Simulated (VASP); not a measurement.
# SiO2 in VASP: a series of runs

Aim: see how the results for SiO2 move with the level of theory and the settings. Levels: PBE, r2SCAN, PBEsol. Tasks: single point, relaxation of cell and atoms.

Everything below comes from runs of VASP 6.6.1. Logs are shortened: lines on timing, memory, paths and dates and some standing lists are left out, and cuts for length are marked.

## (1) The cell of the first run

Symmetry: P6_322, No. 182, hexagonal system. The conventional cell has a = 5.069 Å, b = 5.069 Å, c = 8.558 Å, α = 90.00°, β = 90.00°, γ = 120.00°. Si (site symmetry 3) has 4 O at 1.60 to 1.61 Å within 2.1 Å. O (site symmetry 2) has 2 Si at 1.61 Å within 2.1 Å. O (site symmetry 32) has 2 Si at 1.60 Å within 2.1 Å.

## (2) Single point, PBE

INCAR

```
SYSTEM = SiO2
PREC = Accurate
ENCUT = 520
EDIFF = 1E-7
ISMEAR = -1
SIGMA = 0.05
LREAL = .FALSE.
LASPH = .TRUE.
NELM = 60
ALGO = Normal
ISIF = 2
LWAVE = .FALSE.
LCHARG = .FALSE.
GGA = PE
NBANDS = 44
```

KPOINTS

```
regular mesh
0
G
  6 6 3
  0 0 0
```

POSCAR

```
SiO2
1.0
    5.0690738885      0.0000000000      0.0000000000
   -2.5345369442      4.3899467611      0.0000000000
    0.0000000000      0.0000000000      8.5584885400
Si O
4 8
Direct
    0.3333333333      0.6666666667      0.4371258000
    0.3333333333      0.6666666667      0.0628742000
    0.6666666667      0.3333333333      0.5628742000
    0.6666666667      0.3333333333      0.9371258000
    0.4212587450      0.0000000000      0.0000000000
    0.3333333333      0.6666666667      0.2500000000
    0.6666666667      0.3333333333      0.7500000000
    0.0000000000      0.5787412550      0.5000000000
    0.5787412550      0.5787412550      0.0000000000
    0.5787412550      0.0000000000      0.5000000000
    0.4212587450      0.4212587450      0.5000000000
    0.0000000000      0.4212587450      0.0000000000
```

Potentials or basis: VASP PAW PBE potentials, release 64 (Si, O).

Started as:

```bash
cat potpaw_PBE.64/Si/POTCAR potpaw_PBE.64/O/POTCAR > POTCAR
mpirun -np 1 vasp_std > vasp.out
```

OUTCAR:

```text
SYSTEM = SiO2
   PREC = Accurate
   ENCUT = 520
   EDIFF = 1E-7
   ISMEAR = -1
   LREAL = .FALSE.
   LASPH = .TRUE.
   NELM = 60
   ISIF = 2
   GGA = PE

 ion  position               nearest neighbor table
   1  0.333  0.667  0.437-   6 1.60   8 1.61  10 1.61  11 1.61   3 3.12   3 3.12   3 3.12
   2  0.333  0.667  0.063-   6 1.60   5 1.61  12 1.61   9 1.61   4 3.12   4 3.12   4 3.12
   3  0.667  0.333  0.563-   7 1.60  10 1.61   8 1.61  11 1.61   1 3.12   1 3.12   1 3.12
   4  0.667  0.333  0.937-   7 1.60  12 1.61   5 1.61   9 1.61   2 3.12   2 3.12   2 3.12
   5  0.421  0.000  0.000-   2 1.61   4 1.61
   6  0.333  0.667  0.250-   1 1.60   2 1.60
   7  0.667  0.333  0.750-   3 1.60   4 1.60
   8  0.000  0.579  0.500-   1 1.61   3 1.61
   9  0.579  0.579  0.000-   4 1.61   2 1.61
  10  0.579  0.000  0.500-   3 1.61   1 1.61
  11  0.421  0.421  0.500-   1 1.61   3 1.61
  12  0.000  0.421  0.000-   4 1.61   2 1.61

  LATTYP: Found a hexagonal cell.
 ALAT       =     5.0690738885
 C/A-ratio  =     1.6883732075

  Lattice vectors:

 A1 = (   5.0690738885,   0.0000000000,   0.0000000000)
 A2 = (  -2.5345369442,   4.3899467611,   0.0000000000)
 A3 = (   0.0000000000,   0.0000000000,   8.5584885400)

Analysis of symmetry for initial positions (statically):
=====================================================================
 Subroutine PRICEL returns:
 Original cell was already a primitive cell.

 Routine SETGRP: Setting up the symmetry group for a
 hexagonal supercell.

 Subroutine GETGRP returns: Found 12 space group operations
 (whereof  6 operations were pure point group operations)
 out of a pool of 24 trial point group operations.

The static configuration has the point symmetry D_3 .
 The point group associated with its full space group is D_6 .

Analysis of symmetry for dynamics (positions and initial velocities):
=====================================================================
 Subroutine PRICEL returns:
 Original cell was already a primitive cell.

 Routine SETGRP: Setting up the symmetry group for a
 hexagonal supercell.

 Subroutine GETGRP returns: Found 12 space group operations
 (whereof  6 operations were pure point group operations)
 out of a pool of 24 trial point group operations.

The dynamic configuration has the point symmetry D_3 .
 The point group associated with its full space group is D_6 .

 Subroutine INISYM returns: Found 12 space group operations
 (whereof  6 operations are pure point group operations),
 and found     1 'primitive' translations

----------------------------------------------------------------------------------------

                                     Primitive cell

  volume of cell :     190.4517

  direct lattice vectors                    reciprocal lattice vectors
     5.069073889  0.000000000  0.000000000     0.197274694  0.113896598  0.000000000
    -2.534536944  4.389946761  0.000000000     0.000000000  0.227793195  0.000000000
     0.000000000  0.000000000  8.558488540     0.000000000  0.000000000  0.116843061

  length of vectors
     5.069073889  5.069073888  8.558488540     0.227793195  0.227793195  0.116843061

  position of ions in fractional coordinates (direct lattice)
     0.333333333  0.666666667  0.437125800
     0.333333333  0.666666667  0.062874200
     0.666666667  0.333333333  0.562874200
     0.666666667  0.333333333  0.937125800
     0.421258745  0.000000000  0.000000000
     0.333333333  0.666666667  0.250000000
     0.666666667  0.333333333  0.750000000
     0.000000000  0.578741255  0.500000000
     0.578741255  0.578741255  0.000000000
     0.578741255  0.000000000  0.500000000
     0.421258745  0.421258745  0.500000000
     0.000000000  0.421258745  0.000000000

  ion indices of the primitive-cell ions
   primitive index   ion index
                 1           1
                 2           2
                 3           3
                 4           4
                 5           5
                 6           6
                 7           7
                 8           8
                 9           9
                10          10
                11          11
                12          12

----------------------------------------------------------------------------------------

 KPOINTS: regular mesh

Automatic generation of k-mesh.
 Grid dimensions read from file:
 generate k-points for:    6    6    3

 Generating k-lattice:

  Cartesian coordinates                     Fractional coordinates (reciprocal lattice)
     0.032879116  0.018982766  0.000000000     0.166666667 -0.000000000  0.000000000
     0.000000000  0.037965533  0.000000000     0.000000000  0.166666667  0.000000000
     0.000000000  0.000000000  0.038947687     0.000000000  0.000000000  0.333333333

  Length of vectors
     0.037965533  0.037965533  0.038947687

  Shift w.r.t. Gamma in fractional coordinates (k-lattice)
     0.000000000  0.000000000  0.000000000

 Subroutine IBZKPT returns following result:
 ===========================================

 Found     14 irreducible k-points:

 Following reciprocal coordinates:
            Coordinates               Weight
  0.000000  0.000000  0.000000      1.000000
  0.166667 -0.000000  0.000000      6.000000
  0.333333 -0.000000  0.000000      6.000000
  0.500000 -0.000000  0.000000      3.000000
  0.166667  0.166667  0.000000      6.000000
  0.333333  0.166667  0.000000     12.000000
  0.333333  0.333333  0.000000      2.000000
  0.000000  0.000000  0.333333      2.000000
  0.166667 -0.000000  0.333333     12.000000
  0.333333 -0.000000  0.333333     12.000000
  0.500000 -0.000000  0.333333      6.000000
  0.166667  0.166667  0.333333     12.000000
  0.333333  0.166667  0.333333     24.000000
  0.333333  0.333333  0.333333      4.000000
   k-points           NKPTS =     14   k-points in BZ     NKDIM =     14   number of bands    NBANDS=     44
   number of dos      NEDOS =    301   number of ions     NIONS =     12
   total plane-waves  NPLWV = 102400
   dimension x,y,z NGX =    40 NGY =   40 NGZ =   64
   dimension x,y,z NGXF=    80 NGYF=   80 NGZF=  128
   ions per type =               4   8
   NGX,Y,Z   is equivalent  to a cutoff of  13.12, 13.12, 12.43 a.u.
   NGXF,Y,Z  is equivalent  to a cutoff of  26.24, 26.24, 24.86 a.u.
 SYSTEM =  SiO2
   PREC   = accura    normal or accurate (medium, high low for compatibility)
   ISTART =      0    job   : 0-new  1-cont  2-samecut
   ICHARG =      2    charge: 1-file 2-atom 10-const
   ISPIN  =      1    spin polarized calculation?
   LNONCOLLINEAR =      F non collinear calculations
   LSORBIT =      F    spin-orbit coupling
   LASPH  =      T    aspherical Exc in radial PAW
   ENCUT  =  520.0 eV  38.22 Ry    6.18 a.u.   9.43  9.43 15.91*2*pi/ulx,y,z
   NELM   =     60;   NELMIN=  2; NELMDL= -5     # of ELM steps
   EDIFF  = 0.1E-06   stopping-criterion for ELM
   LREAL  =      F    real-space projection
   EDIFFG = 0.1E-05   stopping-criterion for IOM
   NSW    =      0    number of steps for IOM
   IBRION =     -1    ionic relax: 0-MD 1-quasi-New 2-CG
   NFREE  =      0    steps in history (QN), initial steepest desc. (CG)
   ISIF   =      2    stress and relaxation
   ISYM   =      2    0-nonsym 1-usesym 2-fastsym
   POTIM  = 0.5000    time-step for ionic-motion
   TEBEG  =    0.0;   TEEND  =   0.0 temperature during run
   PSTRESS=    0.0 pullay stress
   NELECT =      64.0000    total number of electrons
   NUPDOWN=      -1.0000    fix difference up-down
   EMIN   =  10.00;   EMAX   =-10.00  energy-range for DOS
   EFERMI =   0.00;   METHOD = LEGACY
   ISMEAR =    -1;   SIGMA  =   0.05  broadening in eV -4-tet -1-fermi 0-gaus
   EFERMI_NEDOS =   21; number of points for ismear=-14 and -15
   IALGO  =     38    algorithm
   IMIX   =      4    mixing-type and parameters
     AMIX     =   0.40;   BMIX     =  1.00
     AMIX_MAG =   1.60;   BMIX_MAG =  1.00
  volume/ion in A,a.u.               =      15.87       107.10
  Fermi-wavevector in a.u.,A,eV,Ry     =   1.138168  2.150826 17.625357  1.295427
  Thomas-Fermi vector in A             =   2.274873
   LORBIT       =      0    0 simple, 1 ext, 2 COOP (PROOUT), +10 PAW based schemes
   GGA     = PE    functional components
   LHFCALC =     F    Hartree Fock is set to
   AEXX    =    0.0000 exact exchange contribution
   IVDW    =     0    specifies the selected vdW correction
   LEPSILON=     F    determine dielectric tensor
   LRPA    =     F    only Hartree local field effects (RPA)
 non-spin polarized calculation
  energy-cutoff  :      520.00
  volume of cell :      190.45
 maximum number of plane-waves:      5179
 NGX is ok and might be reduce to    40
   NGX = 19   NGY = 19   NGZ = 31

 number of electron      63.9999969 magnetization

 Free energy of the ion-electron system (eV)
  ---------------------------------------------------
  ext. energy  EPLUGINS =         0.00000000
  ---------------------------------------------------
  free energy    TOTEN  =       -94.86400001 eV

  energy without entropy =      -94.86400001  energy(sigma->0) =      -94.86400001

 E-fermi :   0.6680     XC(G=0):  -7.8291

 val. band max:       -0.5441264081   @ k =   0.5000  -0.0000   0.0000
 cond. band min:       5.0661313280   @ k =   0.0000   0.0000   0.0000
 fundamental gap:      5.6102577360
 Fermi energy:         0.6679548917

 k-point     1 :       0.0000    0.0000    0.0000
  band No.  band energies     occupation
      1     -19.9788      2.00000
      2     -19.5739      2.00000
      3     -18.5792      2.00000
      4     -17.9271      2.00000
      5     -17.9127      2.00000
      6     -17.9127      2.00000
[... 36 lines left out ...]
     43      11.4146      0.00000
     44      11.4150      0.00000

 k-point     2 :       0.1667   -0.0000    0.0000
  band No.  band energies     occupation
      1     -19.9060      2.00000
      2     -19.4936      2.00000
      3     -18.6692      2.00000
      4     -18.0297      2.00000
      5     -17.9302      2.00000
      6     -17.9255      2.00000
[... 36 lines left out ...]
     43      10.5847      0.00000
     44      11.1710      0.00000

 k-point     3 :       0.3333   -0.0000    0.0000
  band No.  band energies     occupation
      1     -19.7122      2.00000
      2     -19.2776      2.00000
      3     -18.9046      2.00000
      4     -18.3381      2.00000
      5     -17.9463      2.00000
      6     -17.9331      2.00000
[... 36 lines left out ...]
     43      10.6090      0.00000
     44      10.7369      0.00000

 k-point     4 :       0.5000   -0.0000    0.0000
  band No.  band energies     occupation
      1     -19.5488      2.00000
      2     -19.0921      2.00000
      3     -19.0909      2.00000
      4     -18.5679      2.00000
      5     -17.9527      2.00000
      6     -17.9365      2.00000
[... 412 lines left out ...]
     43      10.5518      0.00000
     44      10.6694      0.00000

 k-point    13 :       0.3333    0.1667    0.3333
  band No.  band energies     occupation
      1     -19.4918      2.00000
      2     -19.3266      2.00000
      3     -18.8402      2.00000
      4     -18.6393      2.00000
      5     -17.9448      2.00000
      6     -17.9391      2.00000
[... 36 lines left out ...]
     43      10.3402      0.00000
     44      10.5961      0.00000

 k-point    14 :       0.3333    0.3333    0.3333
  band No.  band energies     occupation
      1     -19.3219      2.00000
      2     -19.3213      2.00000
      3     -18.8415      2.00000
      4     -18.8403      2.00000
      5     -17.9482      2.00000
      6     -17.9415      2.00000
[... 36 lines left out ...]
     43      10.4194      0.00000
     44      10.6050      0.00000

------------------------ aborting loop because EDIFF is reached ----------------------------------------

  FORCE on cell =-STRESS in cart. coord.  units (eV):
  Direction    XX          YY          ZZ          XY          YZ          ZX
  --------------------------------------------------------------------------------------
  -------------------------------------------------------------------------------------
  Total        4.9649706      4.9649706      4.9282343      0.0000000      0.0000000     -0.0000000
  in kB       41.7678691     41.7678691     41.4588238      0.0000000      0.0000000     -0.0000000
  external PRESSURE =      41.6648540 kB  Pullay stress =       0.0000000 kB

 VOLUME and BASIS-vectors are now :
 -----------------------------------------------------------------------------
  energy-cutoff  :      520.00
  volume of cell :      190.45
      direct lattice vectors                 reciprocal lattice vectors
     5.069073889  0.000000000  0.000000000     0.197274694  0.113896598  0.000000000
    -2.534536944  4.389946761  0.000000000     0.000000000  0.227793195  0.000000000
     0.000000000  0.000000000  8.558488540     0.000000000  0.000000000  0.116843061

 POSITION                                       TOTAL-FORCE (eV/Angst)
 -----------------------------------------------------------------------------------
     -0.00000      2.92663      3.74114        -0.000000     -0.000000      0.013506
     -0.00000      2.92663      0.53811        -0.000000     -0.000000     -0.013506
      2.53454      1.46332      4.81735        -0.000000     -0.000000     -0.013506
      2.53454      1.46332      8.02038        -0.000000     -0.000000      0.013506
      2.13539      0.00000      0.00000        -0.247884     -0.000000     -0.000000
     -0.00000      2.92663      2.13962        -0.000000     -0.000000     -0.000000
      2.53454      1.46332      6.41887        -0.000000     -0.000000     -0.000000
     -1.46684      2.54064      4.27924        -0.123942      0.214674     -0.000000
      1.46684      2.54064      0.00000         0.123942      0.214674     -0.000000
      2.93368      0.00000      4.27924         0.247884     -0.000000     -0.000000
      1.06770      1.84930      4.27924        -0.123942     -0.214674     -0.000000
     -1.06770      1.84930      0.00000         0.123942     -0.214674     -0.000000
 -----------------------------------------------------------------------------------
    total drift:                               -0.000001      0.000000      0.000000

  FREE ENERGIE OF THE ION-ELECTRON SYSTEM (eV)
  ---------------------------------------------------
  free  energy   TOTEN  =       -94.8640000104 eV

  energy  without entropy=      -94.8640000104  energy(sigma->0) =      -94.86400001
```

Wall time 1.7 min (1 thread of Intel Xeon Platinum 8259CL at 2.50GHz (Skylake/Cascade Lake), shared host); peak memory 0.33 GiB.

What came out:

```yaml
Free_energy: -94.8640 eV
Pressure: 4.2 GPa
Largest_force: 0.248 eV/Å
Band_gap_on_the_k_mesh: 5.61 eV (least direct gap 5.63 eV)
```

Forces on the atoms (eV/Å):
```
Si   0.000  0.000  0.014
Si   0.000  0.000 -0.014
Si   0.000  0.000 -0.014
Si   0.000  0.000  0.014
O   -0.248  0.000  0.000
O    0.000  0.000  0.000
O    0.000  0.000  0.000
O   -0.124  0.215  0.000
O    0.124  0.215  0.000
O    0.248  0.000  0.000
O   -0.124 -0.215  0.000
O    0.124 -0.215  0.000
```

Caveat: the cell stands under pressure.

## (3) Single point, PBE (atoms moved at random)

INCAR

```
SYSTEM = SiO2
ALGO = Normal
EDIFF = 1E-6
ENCUT = 520
GGA = PE
ISIF = 2
ISMEAR = -1
LASPH = .TRUE.
LCHARG = .FALSE.
LREAL = .FALSE.
LWAVE = .FALSE.
NBANDS = 44
NELM = 100
PREC = Accurate
SIGMA = 0.05
```

KPOINTS

```
k-points
0
G
  6 6 3
  0 0 0
```

POSCAR

```
SiO2
1.0
    5.0690738885      0.0000000000      0.0000000000
   -2.5345369442      4.3899467611      0.0000000000
    0.0000000000      0.0000000000      8.5584885400
Si O
4 8
Direct
    0.3384770000      0.6693530000      0.4355200000
    0.3418460000      0.6781570000      0.0629310000
    0.6613600000      0.3259300000      0.5594670000
    0.6560440000      0.3272250000      0.9329950000
    0.4069880000     -0.0045350000     -0.0012640000
    0.3429360000      0.6780320000      0.2527890000
    0.6644950000      0.3268990000      0.7542050000
    0.0074530000      0.5857440000      0.5042090000
    0.5765040000      0.5846350000      0.0005230000
    0.5745990000     -0.0058290000      0.4972380000
    0.4224230000      0.4291830000      0.4946060000
   -0.0031820000      0.4168530000      0.0032800000
```

Potentials or basis: VASP PAW PBE potentials, release 64 (Si, O).

Started as:

```bash
cat potpaw_PBE.64/Si/POTCAR potpaw_PBE.64/O/POTCAR > POTCAR
mpirun -np 1 vasp_std > vasp.out
```

Wall time 6.6 min (1 thread of Intel Xeon Platinum 8259CL at 2.50GHz (Skylake/Cascade Lake), shared host); peak memory 0.5 GiB.

The run converged. Its results:

* Free energy: -94.3692 eV
* Pressure: 4.5 GPa
* Largest force: 4.583 eV/Å
* Band gap on the k mesh: 5.40 eV (least direct gap 5.41 eV)

Forces in eV/Å, atoms in the order of the input:
```
Si  -1.839 -0.543 -0.029
Si  -1.673 -2.307  0.790
Si   0.273  1.470  0.854
Si   0.937  1.286  3.808
O   -0.495  1.503 -0.455
O   -0.102  0.048 -1.994
O   -0.211 -0.083 -4.577
O   -1.044 -0.862  0.291
O    1.686 -0.713 -0.771
O    0.623  2.152  0.911
O    2.291 -2.060  1.221
O   -0.446  0.108 -0.048
```

Stress tensor (GPa, compression positive):
```
 1.19 -2.55 -0.27
-2.55  6.11 -0.68
-0.27 -0.68  6.11
```

Levels at points of the mesh, in eV from the valence-band top:
```
           k point  band 29  band 30  band 31  band 32  band 33  band 34  band 35  band 36
(0.00, 0.00, 0.00)    -0.79    -0.60    -0.23    -0.02     5.40     7.61     8.11     8.72
(0.50, 0.00, 0.00)    -1.16    -0.91    -0.65    -0.23     7.57     8.10     8.69     8.85
(0.00, 0.50, 0.00)    -1.02    -0.82    -0.54     0.00     7.60     8.04     8.65     8.95
(0.50, 0.50, 0.00)    -0.98    -0.82    -0.63    -0.08     7.62     8.09     8.64     8.96
```

Caveat: the cell differs from its parent crystal (atoms moved at random); the cell stands under pressure; forces of over 1 eV/Å act on the atoms, so gaps and moduli don't describe the material at rest.

(Continued in part 2 of 2.)
